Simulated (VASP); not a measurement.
A run of VASP 6.6.1 is set up as follows.

File INCAR:

```
SYSTEM = AlCo
PREC = Accurate
ENCUT = 520
EDIFF = 1E-6
ISMEAR = 0
SIGMA = 0.1
LREAL = .False.
LASPH = .True.
NELM = 100
ALGO = Fast
ISIF = 2
LWAVE = .False.
LCHARG = .False.
GGA = PS
ISYM = 0
NBANDS = 13
```

The input KPOINTS:

```
regular mesh
0
Gamma
  9 9 21
  0 0 0
```

The input POSCAR:

```
AlCo
1.0
    4.0007767834      0.0000000108     -0.0003862302
   -2.0003883824      3.4647743346      0.0003862302
   -2.0005452838      1.1550153581      1.6283739254
Al Co
1 1
Direct
    0.0000000000      0.0000000000      0.0000000000
    0.5000000000      0.5000000000      0.5000000000
```

Potentials or basis: VASP PAW PBE potentials, release 64 (Al, Co).

Command:

```bash
$ cat potpaw_PBE.64/Al/POTCAR potpaw_PBE.64/Co/POTCAR > POTCAR
$ mpirun -np 1 vasp_std > vasp.out
```

**Question.** Predict the band gap on the k mesh.

**Answer.** Zero (bands 6 and 7 overlap by 2.39 eV).

**Question.** What does it give for the pressure?

**Answer.** -1.1 GPa.

Stress tensor (GPa, compression positive):
```
-1.38 -0.05  0.01
-0.05 -1.44  0.00
 0.01  0.00 -0.40
```

Caveat: the PAW data sets were made with another functional, which shifts forces and pressure a little; the run has no spin polarisation. Spin polarisation is off, so any magnetic state and its effect on volume and gap are missing.

The PBEsol single point behind this (2 atoms in its input) took 5.1 min on one MPI rank of AMD EPYC 7R13 (Zen 3). The host was shared, so the time is rough.
